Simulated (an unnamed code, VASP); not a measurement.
## Two plane-wave programs on MnS

Contents of POSCAR:

```
MnS
1.0
    0.0000000000      2.4734634191      2.4734634191
    2.4734634191      0.0000000000      2.4734634191
    2.4734634191      2.4734634191      0.0000000000
Mn S
1 1
Direct
    0.0000000000      0.0000000000      0.0000000000
    0.7500000000      0.7500000000      0.7500000000
```

INCAR.step1

```
  PREC = Accurate
  ENCUT = 520
  ISMEAR = -1
  SIGMA = 0.05
  LREAL = False
  LASPH = True
  NELM = 150
  ISPIN = 2
  MAGMOM = 4 0
  LMAXMIX = 4
  LDAU = True
  LDAUTYPE = 2
  LDAUL = 2 -1
  LDAUU = 2 0
  LDAUJ = 0 0
  NBANDS = 20
  GGA = PE
  ALGO = Normal
  EDIFF = 1E-4
  LWAVE = True
  LCHARG = False
```

The input INCAR.step2:

```
  PREC = Accurate
  ENCUT = 520
  EDIFF = 1E-6
  ISMEAR = -1
  SIGMA = 0.05
  LREAL = False
  LASPH = True
  NELM = 150
  ALGO = Normal
  ISIF = 2
  LWAVE = False
  LCHARG = True
  ISPIN = 2
  MAGMOM = 4 0
  LORBIT = 11
  LMAXMIX = 4
  LDAU = True
  LDAUTYPE = 2
  LDAUL = 2 -1
  LDAUU = 2 0
  LDAUJ = 0 0
  LDAUPRINT = 1
  METAGGA = R2SCAN
  LMIXTAU = True
  LELF = True
  LVHAR = True
  NBANDS = 20
  ISTART = 1
```

File KPOINTS:

```
regular mesh
0
Gamma
  9 9 9
```

input.yaml

```yaml
crystal:
  lattice:
    - [0.0, 2.4734634191, 2.4734634191]
    - [2.4734634191, 0.0, 2.4734634191]
    - [2.4734634191, 2.4734634191, 0.0]
  atoms:
    - { symbol: Mn, position: [0.0, 0.0, 0.0], spin: 4.0 }
    - { symbol: S, position: [0.75, 0.75, 0.75] }
hamiltonian:
  xc: r2scan
  pseudopotentials: { kind: paw }
  hubbard: { sites: [{ species: Mn, l: d, u_eff: 2.0 }] }
magnetization:
  spin_polarized: true
kpoints:
  mp_grid: { grid: [9, 9, 9] }
  band_path:
    path:
      - [[0.0, 0.0, 0.0], [0.5, 0.0, 0.5], [0.5, 0.25, 0.75], [0.375, 0.375, 0.75], [0.0, 0.0, 0.0], [0.5, 0.5, 0.5], [0.625, 0.25, 0.625], [0.5, 0.25, 0.75], [0.5, 0.5, 0.5], [0.375, 0.375, 0.75]]
      - [[0.625, 0.25, 0.625], [0.5, 0.0, 0.5]]
    npoints: 14
scf:
  occupations: { method: fermi_dirac, width: 0.05 }
  n_extra_bands: 6
output:
  forces: true
  stress: true
  eigenvalues: true
  fatbands: false
```

Alike in both runs: functional r2SCAN; k mesh 9 × 9 × 9; occupations fermi-dirac, width 0.05 eV; collinear spin; Hubbard terms Mn d U = 2.0 eV.

```csv
,VASP,unnamed code
version,VASP 6.6.1,unnamed code
potentials or method,"VASP PAW PBE potentials, release 64 (Mn_pv, S)",unnamed-code PAW
plane-wave cutoff (eV),520,500
valence electrons in the cell,19,21
task,single point,band structure
```

```csv
,VASP,unnamed code,unnamed code less VASP
gap on the k mesh at the Fermi level (eV),none,none,-
net moment per atom (μB),2.16,2.19,+0.036
size of the moment on the site where the two differ most (μB),4.01,3.65,-0.360
```

VASP's potentials were made for PBE, not for r2SCAN. Site moments also hang on the region over which each program counts them. The programs project onto different local orbitals, so the same U acts differently, and such runs can settle in different states. A gap of «none» marks a metal or a gap that the smearing closes. VASP's potentials hold 19 valence electrons a cell and the unnamed code's 21, so a difference there can come from the potentials and not from the codes.

Noted on the unnamed code's run: the magnetic or orbital state may not be the lowest.

Cost of the runs:

|  | VASP | unnamed code |
| --- | --- | --- |
| wall time | not given | 5.7 s |
| run on | 1 core | 2 threads |
| processor | AMD EPYC 9R45 (Zen 5) | AMD EPYC 9R45 (Zen 5) |
| launch command | `mpirun -np 1 vasp_std > vasp.out` | `dft run input.yaml --threads 2 --pin off --max-ram 5632MiB --backend cpu --events-out ev --progress --plain --runs-dir out` |

Each time is that of a single run on a host shared with other jobs, which can slow it. A run may also have computed things that aren't shown. The unnamed code was a development build. These times show the scale of the cost.
